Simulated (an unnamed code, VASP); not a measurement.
# TiP: VASP beside the unnamed code

The input INCAR:

```
PREC = Accurate ; ENCUT = 500
EDIFF = 1E-6 ; ISMEAR = -1
SIGMA = 0.0326 ; LREAL = F
LASPH = T ; NELM = 200
ALGO = Normal ; ISIF = 2
LWAVE = F ; LCHARG = T
ISPIN = 2 ; MAGMOM = 0 0
LORBIT = 11 ; LMAXMIX = 4
GGA = CA ; LELF = T
LVHAR = T ; NBANDS = 20
GGA_COMPAT = F
```

KPOINTS

```
Automatic mesh
0
Gamma
  6 6 6
```

The input POSCAR:

```
TiP
1.0
    0.0000000000      2.6967819500      2.6967819500
    2.6967819500      0.0000000000      2.6967819500
    2.6967819500      2.6967819500      0.0000000000
Ti P
1 1
Direct
    0.0000000000      0.0000000000      0.0000000000
    0.2500000000      0.2500000000      0.2500000000
```

Input for the unnamed code:

```yaml
crystal:
  lattice:
    - [0.0, 2.69678195, 2.69678195]
    - [2.69678195, 0.0, 2.69678195]
    - [2.69678195, 2.69678195, 0.0]
  atoms:
    - { symbol: Ti, position: [0.0, 0.0, 0.0] }
    - { symbol: P, position: [0.25, 0.25, 0.25] }
kpoints:
  mp_grid: { grid: [6, 6, 6], shift: [0, 0, 0] }
magnetization:
  spin_polarized: true
scf:
  occupations: { method: fermi_dirac, width: 0.0326 }
  lower_state_search: standard
hamiltonian:
  pseudopotentials: { kind: paw }
  xc: lda
basis:
  ecutwfc: 500
output:
  forces: true
  stress: true
  eigenvalues: true
  write_density: true
  write_potential: true
  elf: true
  volumetric_format: npy
```

Alike in both runs: task single point; functional LDA; k mesh 6 × 6 × 6; occupations fermi-dirac, width 0.0326 eV; collinear spin.

|  | VASP | unnamed code |
| --- | --- | --- |
| version | VASP 6.6.1 | unnamed code |
| potentials or method | VASP PAW LDA potentials, release 64 (Ti_sv, P) | PAW plane waves |
| plane-wave cutoff (eV) | 500 | 500 |
| valence electrons in the cell | 17 | 17 |

VASP gave:

```
gap on the k mesh at the Fermi level (eV) : none
pressure (GPa)                            : 2.9
```

Problem. What did the unnamed code give for the same quantities?

Solution. gap on the k mesh at the Fermi level (eV): none; pressure (GPa): 2.8.

LDA's correlation is that of Perdew and Zunger in VASP and of Perdew and Wang (1992) in the unnamed code. A gap of «none» marks a metal or a gap that the smearing closes. The unnamed code's warnings: no starting moments.

Run times:

- unnamed code: 5.2 s of wall time on 1 thread of an Intel Xeon Platinum 8375C (Ice Lake), started by `dft run input.yaml --threads 1 --pin off --max-ram 2560MiB --backend cpu --events-out ev --progress --plain --runs-dir out`.

Each run was timed once on a shared host, so it is rough. A run may also have computed things that aren't shown. The unnamed code was a development build.
